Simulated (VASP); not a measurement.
Ag, 1 atom in the cell. The structure is cubic, space group Fm-3m (No. 225). Conventional cell: a = 4.090 Å, b = 4.090 Å, c = 4.090 Å, α = 90.00°, β = 90.00°, γ = 90.00°. Within 3.8 Å of Ag (site symmetry m-3m) lie 12 Ag at 2.89 Å. 

| Quantity | Value |
| --- | --- |
| Program | VASP 6.6.1 |
| Task | relaxation of cell and atoms |
| Functional | PBEsol |
| Potentials or basis | VASP PAW PBE potentials, release 64 (Ag) |
| Cutoff | 600 eV |
| k mesh | 34 × 34 × 34 |
| Occupations | gaussian, width 0.1 eV |
| Spin | no spin polarisation |
| Dipole correction | no |
| Further INCAR settings | ALGO = Fast; EDIFF = 1e-06; IBRION = 2; EDIFFG = -0.003; NSW = 80; ISIF = 3 |

Potentials or basis: VASP PAW PBE potentials, release 64 (Ag).

Command:

```bash
$ cat potpaw_PBE.64/Ag/POTCAR > POTCAR
$ mpirun -np 1 vasp_std > vasp.out
```

Hardware: 1 thread of Intel Xeon 8259CL (shared host).

How long does it take, and how much memory?

Wall time 7.2 min on 1 thread of Intel Xeon 8259CL (shared host), peak memory 0.36 GiB. Counts: scf iterations 58, k points 1059, ion steps 14.
